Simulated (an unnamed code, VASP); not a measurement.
**CuMo7: VASP beside the unnamed code**

```
CELL_PARAMETERS angstrom
1.58752 -2.17474 0.00000
1.58752 2.17474 0.00000
0.00000 0.00000 17.79056
ATOMIC_POSITIONS crystal
Cu 0.00000 0.00000 0.00000
Mo 0.50000 0.50000 0.37231
Mo 0.00000 0.00000 0.50000
Mo 0.50000 0.50000 0.62769
Mo 0.50000 0.50000 0.88073
Mo 0.50000 0.50000 0.11927
Mo 0.00000 0.00000 0.75498
Mo 0.00000 0.00000 0.24502
```

Alike in both runs: functional PBE; k mesh 6 × 6 × 1; occupations gaussian, width 0.2 eV; no spin polarisation.

The unnamed code relaxed the structure, and its values are those at the end. VASP's run is a single point on that final structure, the one shown.

|  | VASP | unnamed code |
| --- | --- | --- |
| version | VASP 6.6.1 | unnamed code |
| potentials or method | VASP PAW PBE potentials, release 64 (Cu, Mo_sv) | scalar-relativistic, plane waves, PAW |
| plane-wave cutoff (eV) | 520 | 420 |
| valence electrons in the cell | 109 | 117 |

The unnamed code gave:

- gap on the k mesh at the Fermi level (eV): none
- pressure (GPa): 0.1
- rms of the force components (eV/Å): 0.004

Problem. Estimate VASP's values.

Solution. gap on the k mesh at the Fermi level (eV): none; pressure (GPa): 0.7; rms of the force components (eV/Å): 0.005.

A gap of «none» marks a metal or a gap that the smearing closes. VASP's potentials hold 109 valence electrons a cell and the unnamed code's 117, so a difference there can come from the potentials and not from the codes.

The k mesh is coarse, so the values compare programs but aren't converged.

Time and hardware:

- unnamed code: 45 s of wall time on 1 thread of an Intel Xeon at 2.7 GHz, started by `dft run input.yaml --threads 1 --pin off --max-ram 2560MiB --backend cpu --events-out ev --progress --plain --runs-dir out`.

Each time is that of a single run on a host shared with other jobs, which can slow it. The unnamed code's time covers its whole relaxation, of 5 steps. The unnamed code was a development build.
